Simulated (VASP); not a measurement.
# Te2Mo in VASP: single point with PBE+D3(BJ)

Aim: the single point of Te2Mo with PBE+D3(BJ).

Program: VASP 6.6.1. These are calculated values, not measurements. Logs are shortened: lines on timing, memory, paths and dates and some standing lists are left out, and cuts for length are marked.

### 1 The cell of the first run

The cell holds a slab with vacuum, 3 atoms: a = 3.518 Å, b = 3.518 Å, c = 20.605 Å, α = 90.00°, β = 90.00°, γ = 120.00°.

### 2 Single point, PBE+D3(BJ)

Contents of INCAR:

```
ALGO = Normal
DIPOL = 0.5 0.5 0.500
EDIFF = 1E-6
ENCUT = 400
GGA = PE
GGA_COMPAT = False
IDIPOL = 3
ISIF = 2
ISMEAR = 0
IVDW = 12
LASPH = True
LCHARG = False
LDIPOL = True
LREAL = False
LWAVE = False
NBANDS = 20
NELM = 120
NELMDL = -8
PREC = Accurate
SIGMA = 0.05
```

Contents of KPOINTS:

```
k-points
0
Gamma
  12 12 1
```

Contents of POSCAR:

```
Te2Mo
1.0
    3.5181997500      0.0000000000      0.0000000000
   -1.7590998800      3.0468503600      0.0000000000
    0.0000000000      0.0000000000     20.6051887185
Te Mo
2 1
Direct
    0.3333333300      0.6666666700      0.4125174545
    0.3333333300      0.6666666700      0.5874825455
    0.6666666700      0.3333333300      0.5000000000
```

Potentials or basis: VASP PAW PBE potentials, release 64 (Te, Mo_sv).

The run is started by

```console
> cat potpaw_PBE.64/Te/POTCAR potpaw_PBE.64/Mo_sv/POTCAR > POTCAR
> mpirun -np 1 vasp_std > vasp.out
```

OUTCAR:

```text
EDIFF = 1E-6
   ENCUT = 400
   GGA = PE
   ISIF = 2
   ISMEAR = 0
   IVDW = 12
   LASPH = True
   LREAL = False
   NELM = 120
   NELMDL = -8
   PREC = Accurate
 IVDW          = 12

 ion  position               nearest neighbor table
   1  0.333  0.667  0.413-   3 2.72   3 2.72   3 2.72   2 3.61
   2  0.333  0.667  0.587-   3 2.72   3 2.72   3 2.72   1 3.61
   3  0.667  0.333  0.500-   1 2.72   2 2.72   1 2.72   2 2.72   1 2.72   2 2.72

  LATTYP: Found a hexagonal cell.
 ALAT       =     3.5181997500
 C/A-ratio  =     5.8567421359

  Lattice vectors:

 A1 = (   3.5181997500,   0.0000000000,   0.0000000000)
 A2 = (  -1.7590998800,   3.0468503600,   0.0000000000)
 A3 = (   0.0000000000,   0.0000000000,  20.6051887185)

Analysis of symmetry for initial positions (statically):
=====================================================================
 Subroutine PRICEL returns:
 Original cell was already a primitive cell.

 Routine SETGRP: Setting up the symmetry group for a
 hexagonal supercell.

 Subroutine GETGRP returns: Found 12 space group operations
 (whereof 12 operations were pure point group operations)
 out of a pool of 24 trial point group operations.

The static configuration has the point symmetry D_3h.

Analysis of symmetry for dynamics (positions and initial velocities):
=====================================================================
 Subroutine PRICEL returns:
 Original cell was already a primitive cell.

 Routine SETGRP: Setting up the symmetry group for a
 hexagonal supercell.

 Subroutine GETGRP returns: Found 12 space group operations
 (whereof 12 operations were pure point group operations)
 out of a pool of 24 trial point group operations.

The dynamic configuration has the point symmetry D_3h.

 Subroutine INISYM returns: Found 12 space group operations
 (whereof 12 operations are pure point group operations),
 and found     1 'primitive' translations

----------------------------------------------------------------------------------------

                                     Primitive cell

  volume of cell :     220.8758

  direct lattice vectors                    reciprocal lattice vectors
     3.518199750  0.000000000  0.000000000     0.284236277  0.164103892  0.000000000
    -1.759099880  3.046850360  0.000000000     0.000000000  0.328207782  0.000000000
     0.000000000  0.000000000 20.605188718     0.000000000  0.000000000  0.048531465

  length of vectors
     3.518199750  3.518199753 20.605188718     0.328207783  0.328207782  0.048531465

  position of ions in fractional coordinates (direct lattice)
     0.333333330  0.666666670  0.412517454
     0.333333330  0.666666670  0.587482546
     0.666666670  0.333333330  0.500000000

  ion indices of the primitive-cell ions
   primitive index   ion index
                 1           1
                 2           2
                 3           3

----------------------------------------------------------------------------------------

 KPOINTS: k-points

Automatic generation of k-mesh.
 Grid dimensions read from file:
 generate k-points for:   12   12    1

 Generating k-lattice:

  Cartesian coordinates                     Fractional coordinates (reciprocal lattice)
     0.023686356  0.013675324  0.000000000     0.083333333  0.000000000  0.000000000
     0.000000000  0.027350649  0.000000000     0.000000000  0.083333333  0.000000000
     0.000000000  0.000000000  0.048531465     0.000000000  0.000000000  1.000000000

  Length of vectors
     0.027350649  0.027350649  0.048531465

  Shift w.r.t. Gamma in fractional coordinates (k-lattice)
     0.000000000  0.000000000  0.000000000

 Subroutine IBZKPT returns following result:
 ===========================================

 Found     19 irreducible k-points:

 Following reciprocal coordinates:
            Coordinates               Weight
  0.000000  0.000000  0.000000      1.000000
  0.083333  0.000000  0.000000      6.000000
  0.166667  0.000000  0.000000      6.000000
  0.250000  0.000000  0.000000      6.000000
  0.333333 -0.000000  0.000000      6.000000
  0.416667  0.000000  0.000000      6.000000
[... 11 lines left out ...]
  0.333333  0.250000  0.000000     12.000000
  0.333333  0.333333  0.000000      2.000000
   k-points           NKPTS =     19   k-points in BZ     NKDIM =     19   number of bands    NBANDS=     20
   number of dos      NEDOS =    301   number of ions     NIONS =      3
   total plane-waves  NPLWV =  80640
   dimension x,y,z NGX =    24 NGY =   24 NGZ =  140
   dimension x,y,z NGXF=    48 NGYF=   48 NGZF=  280
   ions per type =               2   1
   NGX,Y,Z   is equivalent  to a cutoff of  11.34, 11.34, 11.30 a.u.
   NGXF,Y,Z  is equivalent  to a cutoff of  22.68, 22.68, 22.59 a.u.
 SYSTEM =  unknown system
   PREC   = accura    normal or accurate (medium, high low for compatibility)
   ISTART =      0    job   : 0-new  1-cont  2-samecut
   ICHARG =      2    charge: 1-file 2-atom 10-const
   ISPIN  =      1    spin polarized calculation?
   LNONCOLLINEAR =      F non collinear calculations
   LSORBIT =      F    spin-orbit coupling
   LASPH  =      T    aspherical Exc in radial PAW
   ENCUT  =  400.0 eV  29.40 Ry    5.42 a.u.   5.74  5.74 33.60*2*pi/ulx,y,z
   NELM   =    120;   NELMIN=  2; NELMDL= -8     # of ELM steps
   EDIFF  = 0.1E-05   stopping-criterion for ELM
   LREAL  =      F    real-space projection
   EDIFFG = 0.1E-04   stopping-criterion for IOM
   NSW    =      0    number of steps for IOM
   IBRION =     -1    ionic relax: 0-MD 1-quasi-New 2-CG
   NFREE  =      0    steps in history (QN), initial steepest desc. (CG)
   ISIF   =      2    stress and relaxation
   ISYM   =      2    0-nonsym 1-usesym 2-fastsym
   POTIM  = 0.5000    time-step for ionic-motion
   TEBEG  =    0.0;   TEEND  =   0.0 temperature during run
   PSTRESS=    0.0 pullay stress
   NELECT =      26.0000    total number of electrons
   NUPDOWN=      -1.0000    fix difference up-down
   EMIN   =  10.00;   EMAX   =-10.00  energy-range for DOS
   EFERMI =   0.00;   METHOD = LEGACY
   ISMEAR =     0;   SIGMA  =   0.05  broadening in eV -4-tet -1-fermi 0-gaus
   EFERMI_NEDOS =   21; number of points for ismear=-14 and -15
   IALGO  =     38    algorithm
   IMIX   =      4    mixing-type and parameters
     AMIX     =   0.40;   BMIX     =  1.00
     AMIX_MAG =   1.60;   BMIX_MAG =  1.00
  volume/ion in A,a.u.               =      73.63       496.85
  Fermi-wavevector in a.u.,A,eV,Ry     =   0.802324  1.516173  8.758398  0.643724
  Thomas-Fermi vector in A             =   1.909980
   LORBIT       =      0    0 simple, 1 ext, 2 COOP (PROOUT), +10 PAW based schemes
   GGA     = PE    functional components
   LHFCALC =     F    Hartree Fock is set to
   AEXX    =    0.0000 exact exchange contribution
   IVDW    =    12    specifies the selected vdW correction
   LEPSILON=     F    determine dielectric tensor
   LRPA    =     F    only Hartree local field effects (RPA)
 non-spin polarized calculation
 Gauss-broadening in eV      SIGMA  =   0.05
  energy-cutoff  :      400.00
  volume of cell :      220.88
 maximum number of plane-waves:      4052
 NGX is ok and might be reduce to    24
   NGX = 11   NGY = 11   NGZ = 67

 number of electron      26.0000001 magnetization

 dipolmoment           0.000000      0.000000     -0.000000 electrons x Angstroem

 Free energy of the ion-electron system (eV)
  ---------------------------------------------------
  ext. energy  EPLUGINS =         0.00000000
  ---------------------------------------------------
  free energy    TOTEN  =       -18.01003687 eV

  energy without entropy =      -18.01003687  energy(sigma->0) =      -18.01003687

 E-fermi :  -0.2105     XC(G=0):  -4.0837

 val. band max:       -0.5098920533   @ k =   0.3333   0.3333   0.0000
 cond. band min:       0.6341796362   @ k =   0.3333   0.3333   0.0000
 fundamental gap:      1.1440716896
 Fermi energy:        -0.2104709464

 k-point     1 :       0.0000    0.0000    0.0000
  band No.  band energies     occupation
      1     -61.1532      2.00000
      2     -35.3254      2.00000
      3     -35.1975      2.00000
      4     -35.1975      2.00000
      5     -13.1795      2.00000
      6     -12.2170      2.00000
[... 12 lines left out ...]
     19       3.9950      0.00000
     20       4.7102      0.00000

 k-point     2 :       0.0833    0.0000    0.0000
  band No.  band energies     occupation
      1     -61.1526      2.00000
      2     -35.3235      2.00000
      3     -35.2064      2.00000
      4     -35.1996      2.00000
      5     -13.0817      2.00000
      6     -12.1491      2.00000
[... 12 lines left out ...]
     19       4.1143      0.00000
     20       4.8454      0.00000

 k-point     3 :       0.1667    0.0000    0.0000
  band No.  band energies     occupation
      1     -61.1508      2.00000
      2     -35.3182      2.00000
      3     -35.2303      2.00000
      4     -35.2052      2.00000
      5     -12.7975      2.00000
      6     -11.9522      2.00000
[... 12 lines left out ...]
     19       4.4567      0.00000
     20       5.1704      0.00000

 k-point     4 :       0.2500    0.0000    0.0000
  band No.  band energies     occupation
      1     -61.1483      2.00000
      2     -35.3110      2.00000
      3     -35.2627      2.00000
      4     -35.2128      2.00000
      5     -12.3577      2.00000
      6     -11.6498      2.00000
[... 314 lines left out ...]
 k-point    18 :       0.3333    0.2500    0.0000
  band No.  band energies     occupation
      1     -61.1425      2.00000
      2     -35.3051      2.00000
      3     -35.2938      2.00000
      4     -35.2646      2.00000
      5     -10.9240      2.00000
      6     -10.6841      2.00000
[... 12 lines left out ...]
     19       5.4727      0.00000
     20       6.6074      0.00000

 k-point    19 :       0.3333    0.3333    0.0000
  band No.  band energies     occupation
      1     -61.1422      2.00000
      2     -35.2961      2.00000
      3     -35.2926      2.00000
      4     -35.2791      2.00000
      5     -10.8239      2.00000
      6     -10.6142      2.00000
[... 12 lines left out ...]
     19       4.6540      0.00000
     20       6.8285      0.00000

------------------------ aborting loop because EDIFF is reached ----------------------------------------

 vacuum level on the upper side and lower side of the slab       (xc-potential included)        -0.170        -0.170

 Edisp (eV)   -1.19777

 E8    (eV) :    -0.5825

  FORCE on cell =-STRESS in cart. coord.  units (eV):
  Direction    XX          YY          ZZ          XY          YZ          ZX
  --------------------------------------------------------------------------------------
  -------------------------------------------------------------------------------------
  Total      -0.22108    -0.22108     0.38215     0.00000     0.00000     0.00000
  in kB      -1.60366    -1.60366     2.77204     0.00000     0.00000     0.00000
  external pressure =       -0.15 kB  Pullay stress =        0.00 kB

 VOLUME and BASIS-vectors are now :
 -----------------------------------------------------------------------------
  energy-cutoff  :      400.00
  volume of cell :      220.88
      direct lattice vectors                 reciprocal lattice vectors
     3.518199750  0.000000000  0.000000000     0.284236277  0.164103892  0.000000000
    -1.759099880  3.046850360  0.000000000     0.000000000  0.328207782  0.000000000
     0.000000000  0.000000000 20.605188718     0.000000000  0.000000000  0.048531465

 POSITION                                       TOTAL-FORCE (eV/Angst)
 -----------------------------------------------------------------------------------
     -0.00000      2.03123      8.50000        -0.000000      0.000000     -0.139365
     -0.00000      2.03123     12.10519        -0.000000      0.000000      0.139365
      1.75910      1.01562     10.30259         0.000000     -0.000000      0.000000
 -----------------------------------------------------------------------------------
    total drift:                               -0.000026      0.000015      0.000000

  FREE ENERGIE OF THE ION-ELECTRON SYSTEM (eV)
  ---------------------------------------------------
  free  energy   TOTEN  =       -19.2078057495 eV

  energy  without entropy=      -19.2078057495  energy(sigma->0) =      -19.20780575

 vacuum level on the upper side and lower side of the slab         4.265         4.265
```

It took 74 s on 1 thread of Intel Xeon (Emerald Rapids), shared host; peak memory 0.29 GiB.

Results:

| Quantity | Value |
| --- | --- |
| Free energy | -19.2078 eV |
| Largest force | 0.139 eV/Å |
| Band gap on the k mesh | 1.14 eV |
| Dispersion energy per atom | -0.399 eV |

Forces in eV/Å, atoms in the order of the input:
```
Te   0.000  0.000 -0.139
Te   0.000  0.000  0.139
Mo   0.000  0.000  0.000
```

Levels at points of the mesh, in eV from the valence-band top:
```tsv
k point	band 9	band 10	band 11	band 12	band 13	band 14	band 15	band 16	band 17	band 18
(0.00, 0.00, 0.00)	-1.65	-1.65	-0.86	-0.86	-0.51	3.18	3.18	3.47	3.47	4.18
(0.50, 0.00, 0.00)	-3.34	-2.30	-1.65	-0.76	-0.25	1.47	1.80	3.34	3.76	4.00
```

Caveat: spin-orbit coupling is left out, which moves the levels of the heavy elements.
